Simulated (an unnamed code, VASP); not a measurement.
## Two plane-wave programs on Zn4O

File INCAR:

```
PREC     = Accurate       # precision mode
ENCUT    = 600            # plane-wave cutoff, eV
EDIFF    = 1E-6           # SCF threshold, eV
ISMEAR   = 0              # smearing method
SIGMA    = 0.1            # smearing width, eV
LREAL    = False          # projectors in reciprocal space
LASPH    = True           # aspherical terms in the spheres
NELM     = 60             # most SCF steps
ALGO     = Normal         # electronic algorithm
ISIF     = 3              # what is computed and relaxed
LWAVE    = False          # write WAVECAR
LCHARG   = False          # write CHGCAR
GGA      = PE             # functional
IBRION   = 2              # ionic algorithm
NSW      = 90             # ionic steps
EDIFFG   = -0.04          # ionic threshold
```

The input KPOINTS:

```
regular mesh
0
Gamma
  4 4 4
```

POSCAR

```
Zn4O
1.0
    0.0000000000      4.1982631500      4.1982631500
    4.1982631500      0.0000000000      4.1982631500
    4.1982631500      4.1982631500      0.0000000000
Zn O
8 2
Direct
    0.3838792200      0.3838792200      0.3838792200
    0.3838792200      0.3838792200      0.8483623500
    0.3838792200      0.8483623500      0.3838792200
    0.8483623500      0.3838792200      0.3838792200
    0.8661207800      0.8661207800      0.4016376500
    0.8661207800      0.8661207800      0.8661207800
    0.8661207800      0.4016376500      0.8661207800
    0.4016376500      0.8661207800      0.8661207800
    0.0000000000      0.0000000000      0.0000000000
    0.2500000000      0.2500000000      0.2500000000
```

Input for the unnamed code:

```yaml
crystal:
  lattice:
    - [0.0, 4.19826315, 4.19826315]
    - [4.19826315, 0.0, 4.19826315]
    - [4.19826315, 4.19826315, 0.0]
  atoms:
    - { symbol: Zn, position: [0.38387922, 0.38387922, 0.38387922] }
    - { symbol: Zn, position: [0.38387922, 0.38387922, 0.84836235] }
    - { symbol: Zn, position: [0.38387922, 0.84836235, 0.38387922] }
    - { symbol: Zn, position: [0.84836235, 0.38387922, 0.38387922] }
    - { symbol: Zn, position: [0.86612078, 0.86612078, 0.40163765] }
    - { symbol: Zn, position: [0.86612078, 0.86612078, 0.86612078] }
    - { symbol: Zn, position: [0.86612078, 0.40163765, 0.86612078] }
    - { symbol: Zn, position: [0.40163765, 0.86612078, 0.86612078] }
    - { symbol: O, position: [0.0, 0.0, 0.0] }
    - { symbol: O, position: [0.25, 0.25, 0.25] }
basis:
  ecutwfc: 420
kpoints:
  mp_grid: { grid: [4, 4, 4] }
hamiltonian:
  xc: pbe
scf:
  occupations: { method: gaussian, width: 0.1 }
  lower_state_search: "off"
output:
  forces: true
  stress: true
  eigenvalues: true
relax:
  adjacent_minimum: "off"
  f_tol: 0.04
  max_steps: 70
  cell: { stress_tol: 0.4 }
```

Alike in both runs: task relaxation of cell and atoms; functional PBE; k mesh 4 × 4 × 4; occupations gaussian, width 0.1 eV; no spin polarisation.

|  | VASP | unnamed code |
| --- | --- | --- |
| version | VASP 6.6.1 | unnamed code |
| potentials or method | VASP PAW PBE potentials, release 64 (Zn, O) | scalar-relativistic, plane waves, PAW |
| plane-wave cutoff (eV) | 600 | 420 |
| valence electrons in the cell | 108 | 108 |

|  | VASP | unnamed code | unnamed code less VASP |
| --- | --- | --- | --- |
| gap on the k mesh at the Fermi level, each at its own relaxed structure (eV) | none | none | - |
| relaxed volume (Å³/atom) | 14.95 | 14.88 | -0.068 |
| relaxed length of the cell vector where the two differ most in proportion (Å) | 5.957 | 5.948 | -0.0090 |

A gap of «none» marks a metal or a gap that the smearing closes.

Time and hardware:

- unnamed code: 66 s of wall time on 1 thread of an Intel Xeon at 2.5 GHz (Skylake/Cascade Lake), started by `dft run input.yaml --threads 1 --pin off --max-ram 2560MiB --backend cpu --events-out ev --progress --plain --runs-dir out`.

Each time is that of a single run on a shared host, so it is rough. The unnamed code's time covers its whole relaxation, of 4 steps. The unnamed code was a development build.
